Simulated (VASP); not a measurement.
# RbMgSbO3 (R3m) in VASP: notebook

RbMgSbO3 is run at these levels: r2SCAN; tasks: single point.

All numbers are computed with VASP 6.6.1; they aren't measurements. Logs are shortened: lines on timing, memory, paths and dates and some standing lists are left out, and cuts for length are marked.

## (1) The cell of the first run

The structure is trigonal, space group R3m (No. 160). The conventional cell has a = 5.936 Å, b = 5.936 Å, c = 12.056 Å, α = 90.00°, β = 90.00°, γ = 120.00°. Within 4.3 Å of Rb (site symmetry 3m) lie 9 O at 3.17 to 3.24 Å and 4 Sb at 3.45 to 3.65 Å and 6 Mg at 3.72 to 4.28 Å. Mg (site symmetry 3m) has 3 O at 1.82 Å within 2.4 Å. Within 2.5 Å of Sb (site symmetry 3m) lie 3 O at 1.86 Å. O (site symmetry m) has 1 Mg at 1.82 Å and 1 Sb at 1.86 Å within 2.4 Å.

## (2) Single point, r2SCAN (strain -0.0400 x Voigt [1, 1, 0, 0, 0, 0])

POSCAR reads:

```
RbMgSbO3
1.0
    2.9677974823      1.7134586753      4.0186607574
   -2.9677974823      1.7134586753      4.0186607574
    0.0000000000     -3.4269173506      4.0186607574
Rb Mg Sb O
1 1 1 3
Direct
    0.8779837598      0.8779837598      0.8779837598
    0.3319735932      0.3319735932      0.3319735932
    0.5754906610      0.5754906610      0.5754906610
    0.4945870290      0.4945870290      0.9658740480
    0.9658740480      0.4945870290      0.4945870290
    0.4945870290      0.9658740480      0.4945870290
```

INCAR.step1 reads:

```
SYSTEM = RbMgSbO3
PREC = Accurate
ENCUT = 920
ISMEAR = 0
SIGMA = 0.05
LREAL = .FALSE.
LASPH = .TRUE.
NELM = 120
NBANDS = 35
GGA = PE
ALGO = Normal
EDIFF = 1E-5
LWAVE = .TRUE.
LCHARG = .FALSE.
GGA_COMPAT = .FALSE.
```

INCAR.step2 reads:

```
SYSTEM = RbMgSbO3
PREC = Accurate
ENCUT = 920
EDIFF = 1E-6
ISMEAR = 0
SIGMA = 0.05
LREAL = .FALSE.
LASPH = .TRUE.
NELM = 120
ALGO = Normal
ISIF = 2
LWAVE = .FALSE.
LCHARG = .TRUE.
METAGGA = R2SCAN
LMIXTAU = .TRUE.
LELF = .TRUE.
LVHAR = .TRUE.
NBANDS = 35
ISTART = 1
GGA_COMPAT = .FALSE.
```

KPOINTS reads:

```
regular mesh
0
G
  6 6 6
  0 0 0
```

Potentials or basis: VASP PAW PBE potentials, release 64 (Rb_sv, Mg_sv, Sb_d_GW, O).

On the command line:

```
cat potpaw_PBE.64/Rb_sv/POTCAR potpaw_PBE.64/Mg_sv/POTCAR potpaw_PBE.64/Sb_d_GW/POTCAR potpaw_PBE.64/O/POTCAR > POTCAR
cp INCAR.step1 INCAR
mpirun -np 1 vasp_std > vasp.out
cp INCAR.step2 INCAR
mpirun -np 1 vasp_std > vasp.out
```

OUTCAR:

```text
SYSTEM = RbMgSbO3
   PREC = Accurate
   ENCUT = 920
   EDIFF = 1E-6
   ISMEAR = 0
   LREAL = .FALSE.
   LASPH = .TRUE.
   NELM = 120
   ISIF = 2
   METAGGA = R2SCAN
   ISTART = 1

 ion  position               nearest neighbor table
   1  0.878  0.878  0.878-   4 3.17   5 3.17   6 3.17   6 3.24   5 3.24   5 3.24   6 3.24   4 3.24
                             4 3.24   3 3.45   3 3.45   3 3.45   3 3.65   2 3.72   2 3.72   2 3.72
   2  0.332  0.332  0.332-   4 1.82   5 1.82   6 1.82   1 3.72   1 3.72   1 3.72
   3  0.575  0.575  0.575-   4 1.86   5 1.86   6 1.86   1 3.45   1 3.45   1 3.45   1 3.65
   4  0.495  0.495  0.966-   2 1.82   3 1.86   1 3.17   1 3.24   1 3.24
   5  0.966  0.495  0.495-   2 1.82   3 1.86   1 3.17   1 3.24   1 3.24
   6  0.495  0.966  0.495-   2 1.82   3 1.86   1 3.17   1 3.24   1 3.24

  LATTYP: Found a trigonal (rhomboedric) cell.
 ALAT       =     5.2814199616
 COS(alpha) =     0.3684654504

  Lattice vectors:

 A1 = (   2.9677974823,   1.7134586753,   4.0186607574)
 A2 = (  -2.9677974823,   1.7134586753,   4.0186607574)
 A3 = (   0.0000000000,  -3.4269173506,   4.0186607574)

Analysis of symmetry for initial positions (statically):
=====================================================================
 Subroutine PRICEL returns:
 Original cell was already a primitive cell.

 Routine SETGRP: Setting up the symmetry group for a
 trigonal (rhombohedral) supercell.

 Subroutine GETGRP returns: Found  6 space group operations
 (whereof  6 operations were pure point group operations)
 out of a pool of 12 trial point group operations.

The static configuration has the point symmetry C_3v.

Analysis of symmetry for dynamics (positions and initial velocities):
=====================================================================
 Subroutine PRICEL returns:
 Original cell was already a primitive cell.

 Routine SETGRP: Setting up the symmetry group for a
 trigonal (rhombohedral) supercell.

 Subroutine GETGRP returns: Found  6 space group operations
 (whereof  6 operations were pure point group operations)
 out of a pool of 12 trial point group operations.

The dynamic configuration has the point symmetry C_3v.

 Subroutine INISYM returns: Found  6 space group operations
 (whereof  6 operations are pure point group operations),
 and found     1 'primitive' translations

----------------------------------------------------------------------------------------

                                     Primitive cell

  volume of cell :     122.6141

  direct lattice vectors                    reciprocal lattice vectors
     2.967797482  1.713458675  4.018660757     0.168475108  0.097269149  0.082946373
    -2.967797482  1.713458675  4.018660757    -0.168475108  0.097269149  0.082946373
     0.000000000 -3.426917351  4.018660757     0.000000000 -0.194538297  0.082946373

  length of vectors
     5.281419962  5.281419962  5.281419962     0.211483451  0.211483451  0.211483451

  position of ions in fractional coordinates (direct lattice)
     0.877983760  0.877983760  0.877983760
     0.331973593  0.331973593  0.331973593
     0.575490661  0.575490661  0.575490661
     0.494587029  0.494587029  0.965874048
     0.965874048  0.494587029  0.494587029
     0.494587029  0.965874048  0.494587029

  ion indices of the primitive-cell ions
   primitive index   ion index
                 1           1
                 2           2
                 3           3
                 4           4
                 5           5
                 6           6

----------------------------------------------------------------------------------------

 KPOINTS: regular mesh

Automatic generation of k-mesh.
 Grid dimensions read from file:
 generate k-points for:    6    6    6

 Generating k-lattice:

  Cartesian coordinates                     Fractional coordinates (reciprocal lattice)
     0.028079185  0.016211525  0.013824395     0.166666667  0.000000000  0.000000000
    -0.028079185  0.016211525  0.013824395     0.000000000  0.166666667  0.000000000
     0.000000000 -0.032423050  0.013824395     0.000000000  0.000000000  0.166666667

  Length of vectors
     0.035247242  0.035247242  0.035247242

  Shift w.r.t. Gamma in fractional coordinates (k-lattice)
     0.000000000  0.000000000  0.000000000

 Subroutine IBZKPT returns following result:
 ===========================================

 Found     32 irreducible k-points:

 Following reciprocal coordinates:
            Coordinates               Weight
  0.000000  0.000000  0.000000      1.000000
  0.166667 -0.000000 -0.000000      6.000000
  0.333333 -0.000000 -0.000000      6.000000
  0.500000 -0.000000  0.000000      3.000000
  0.166667  0.166667 -0.000000      6.000000
  0.333333  0.166667  0.000000     12.000000
[... 16 lines left out ...]
  0.500000  0.500000  0.166667      6.000000
 -0.333333  0.500000  0.166667     12.000000
 [... further k-points ...]
   k-points           NKPTS =     32   k-points in BZ     NKDIM =     32   number of bands    NBANDS=     35
   number of dos      NEDOS =    301   number of ions     NIONS =      6
   total plane-waves  NPLWV = 157464
   dimension x,y,z NGX =    54 NGY =   54 NGZ =   54
   dimension x,y,z NGXF=   108 NGYF=  108 NGZF=  108
   ions per type =               1   1   1   3
   NGX,Y,Z   is equivalent  to a cutoff of  17.00, 17.00, 17.00 a.u.
   NGXF,Y,Z  is equivalent  to a cutoff of  34.00, 34.00, 34.00 a.u.
 SYSTEM =  RbMgSbO3
   PREC   = accura    normal or accurate (medium, high low for compatibility)
   ISTART =      1    job   : 0-new  1-cont  2-samecut
   ICHARG =      0    charge: 1-file 2-atom 10-const
   ISPIN  =      1    spin polarized calculation?
   LNONCOLLINEAR =      F non collinear calculations
   LSORBIT =      F    spin-orbit coupling
   LASPH  =      T    aspherical Exc in radial PAW
   ENCUT  =  920.0 eV  67.62 Ry    8.22 a.u.  13.06 13.06 13.06*2*pi/ulx,y,z
   NELM   =    120;   NELMIN=  2; NELMDL=  0     # of ELM steps
   EDIFF  = 0.1E-05   stopping-criterion for ELM
   LREAL  =      F    real-space projection
   EDIFFG = 0.1E-04   stopping-criterion for IOM
   NSW    =      0    number of steps for IOM
   IBRION =     -1    ionic relax: 0-MD 1-quasi-New 2-CG
   NFREE  =      0    steps in history (QN), initial steepest desc. (CG)
   ISIF   =      2    stress and relaxation
   ISYM   =      2    0-nonsym 1-usesym 2-fastsym
   POTIM  = 0.5000    time-step for ionic-motion
   TEBEG  =    0.0;   TEEND  =   0.0 temperature during run
   PSTRESS=    0.0 pullay stress
   NELECT =      52.0000    total number of electrons
   NUPDOWN=      -1.0000    fix difference up-down
   EMIN   =  10.00;   EMAX   =-10.00  energy-range for DOS
   EFERMI =   0.00;   METHOD = LEGACY
   ISMEAR =     0;   SIGMA  =   0.05  broadening in eV -4-tet -1-fermi 0-gaus
   EFERMI_NEDOS =   21; number of points for ismear=-14 and -15
   IALGO  =     38    algorithm
   IMIX   =      4    mixing-type and parameters
     AMIX     =   0.40;   BMIX     =  1.00
     AMIX_MAG =   1.60;   BMIX_MAG =  1.00
  volume/ion in A,a.u.               =      20.44       137.91
  Fermi-wavevector in a.u.,A,eV,Ry     =   1.229974  2.324313 20.583370  1.512835
  Thomas-Fermi vector in A             =   2.364840
   LORBIT       =      0    0 simple, 1 ext, 2 COOP (PROOUT), +10 PAW based schemes
   METAGGA = R2SCAN    functional components
   LHFCALC =     F    Hartree Fock is set to
   AEXX    =    0.0000 exact exchange contribution
   IVDW    =     0    specifies the selected vdW correction
   LEPSILON=     F    determine dielectric tensor
   LRPA    =     F    only Hartree local field effects (RPA)
 non-spin polarized calculation
 Gauss-broadening in eV      SIGMA  =   0.05
  energy-cutoff  :      920.00
  volume of cell :      122.61
 maximum number of plane-waves:      7826
 NGX is ok and might be reduce to    54

 number of electron      51.9999997 magnetization

 Free energy of the ion-electron system (eV)
  ---------------------------------------------------
  ext. energy  EPLUGINS =         0.00000000
  ---------------------------------------------------
  free energy    TOTEN  =       -72.74618022 eV

  energy without entropy =      -72.74618022  energy(sigma->0) =      -72.74618022

 E-fermi :   1.3047     XC(G=0):  -8.8768

 val. band max:        0.9387879055   @ k =   0.5000   0.5000   0.5000
 cond. band min:       4.6215422987   @ k =   0.5000   0.3333   0.3333
 fundamental gap:      3.6827543932
 Fermi energy:         1.3046542684

 k-point     1 :       0.0000    0.0000    0.0000
  band No.  band energies     occupation
      1     -74.9643      2.00000
      2     -40.1847      2.00000
      3     -40.0624      2.00000
      4     -40.0624      2.00000
      5     -28.2944      2.00000
      6     -28.2944      2.00000
[... 27 lines left out ...]
     34      10.2511      0.00000
     35      10.2649      0.00000

 k-point     2 :       0.1667   -0.0000   -0.0000
  band No.  band energies     occupation
      1     -74.9643      2.00000
      2     -40.1847      2.00000
      3     -40.0624      2.00000
      4     -40.0624      2.00000
      5     -28.2944      2.00000
      6     -28.2943      2.00000
[... 27 lines left out ...]
     34      10.0701      0.00000
     35      10.4376      0.00000

 k-point     3 :       0.3333   -0.0000   -0.0000
  band No.  band energies     occupation
      1     -74.9643      2.00000
      2     -40.1847      2.00000
      3     -40.0624      2.00000
      4     -40.0624      2.00000
      5     -28.2943      2.00000
      6     -28.2942      2.00000
[... 27 lines left out ...]
     34       9.8920      0.00000
     35       9.9665      0.00000
[... 723 lines left out ...]
 k-point    23 :       0.5000    0.5000    0.1667
  band No.  band energies     occupation
      1     -74.9643      2.00000
      2     -40.1847      2.00000
      3     -40.0624      2.00000
      4     -40.0624      2.00000
      5     -28.2942      2.00000
      6     -28.2929      2.00000
[... 27 lines left out ...]
     34       9.6861      0.00000
     35      10.1565      0.00000

 k-point    24 :      -0.3333    0.5000    0.1667
  band No.  band energies     occupation
      1     -74.9643      2.00000
      2     -40.1847      2.00000
      3     -40.0624      2.00000
      4     -40.0624      2.00000
      5     -28.2943      2.00000
      6     -28.2931      2.00000
[... 27 lines left out ...]
     34       9.7725      0.00000
     35      10.0557      0.00000

 [... further k-points ...]
[... 5 lines left out ...]
  --------------------------------------------------------------------------------------
  -------------------------------------------------------------------------------------
  Total        8.7651820      8.7651820      2.6168035      0.0000000      0.0000000     -0.0000000
  in kB      114.5331031    114.5331031     34.1933139      0.0000000      0.0000000     -0.0000000
  external PRESSURE =      87.7531734 kB  Pullay stress =       0.0000000 kB

 VOLUME and BASIS-vectors are now :
 -----------------------------------------------------------------------------
  energy-cutoff  :      920.00
  volume of cell :      122.61
      direct lattice vectors                 reciprocal lattice vectors
     2.967797482  1.713458675  4.018660757     0.168475108  0.097269149  0.082946373
    -2.967797482  1.713458675  4.018660757    -0.168475108  0.097269149  0.082946373
     0.000000000 -3.426917351  4.018660757     0.000000000 -0.194538297  0.082946373

 POSITION                                       TOTAL-FORCE (eV/Angst)
 -----------------------------------------------------------------------------------
      0.00000      0.00000     10.58496         0.000000      0.000000     -0.035853
      0.00000      0.00000      4.00227         0.000000     -0.000000      0.421746
      0.00000      0.00000      6.93811         0.000000      0.000000     -2.266880
      0.00000     -1.61506      7.85668         0.000000     -0.552259      0.626996
      1.39868      0.80753      7.85668         0.478270      0.276130      0.626996
     -1.39868      0.80753      7.85668        -0.478270      0.276130      0.626996
 -----------------------------------------------------------------------------------
    total drift:                                0.000000     -0.000000     -0.055501

  FREE ENERGIE OF THE ION-ELECTRON SYSTEM (eV)
  ---------------------------------------------------
  free  energy   TOTEN  =       -72.7461802189 eV

  energy  without entropy=      -72.7461802189  energy(sigma->0) =      -72.74618022
```

Wall time 32 min (1 thread of Intel Xeon Platinum 8488C (Sapphire Rapids), shared host); peak memory 0.69 GiB.

What came out:

| Property | Result |
| --- | --- |
| Free energy | -72.7462 eV |
| Pressure | 8.8 GPa |
| Largest force | 2.267 eV/Å |
| Band gap on the k mesh | 3.68 eV |

Forces in eV/Å, atoms in the order of the input:
```
Rb   0.000  0.000 -0.036
Mg   0.000  0.000  0.422
Sb   0.000  0.000 -2.267
O    0.000 -0.552  0.627
O    0.478  0.276  0.627
O   -0.478  0.276  0.627
```

Stress tensor (GPa, compression positive):
```
11.45  0.00  0.00
 0.00 11.45  0.00
 0.00  0.00  3.42
```

Caveat: the cell differs from its parent crystal (strain -0.0400 x Voigt [1, 1, 0, 0, 0, 0]); the stress differs along the axes, from 3 to 11 GPa; the PAW data sets were made with another functional, which shifts forces and pressure a little; spin-orbit coupling is left out, which moves the levels of the heavy elements. A k mesh can miss the band edges.

[end of part 1 of 2]
